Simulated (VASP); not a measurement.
PdSeO, 3 atoms in the cell. The cell holds a slab with vacuum, 3 atoms: a = 3.379 Å, b = 3.379 Å, c = 29.353 Å, α = 90.00°, β = 90.00°, γ = 120.00°. 

| Property | Result |
| --- | --- |
| Program | VASP 6.6.1 |
| Task | single point |
| Functional | LDA |
| Potentials or basis | VASP PAW LDA potentials, release 64 (Pd, O, Se) |
| Cutoff | 520 eV |
| k mesh | 12 × 12 × 1 |
| Occupations | gaussian, width 0.01 eV |
| Spin | no spin polarisation |
| Dipole correction | yes |
| Further INCAR settings | ALGO = Normal; EDIFF = 1e-07; NBANDS = 18 |

Potentials or basis: VASP PAW LDA potentials, release 64 (Pd, O, Se).

Command:

```sh
$ cat potpaw_LDA.64/Pd/POTCAR potpaw_LDA.64/O/POTCAR potpaw_LDA.64/Se/POTCAR > POTCAR
$ mpirun -np 1 vasp_std > vasp.out
```

Hardware: 1 thread of AMD EPYC 9R45 96-Core Processor (Zen 5) (shared host).

Question: How long does it take, and how much memory?

Answer: It took 88 s on 1 thread of AMD EPYC 9R45 96-Core Processor (Zen 5), with other jobs on the host, peak memory 0.36 GiB. Counts: scf iterations 27, k points 19.
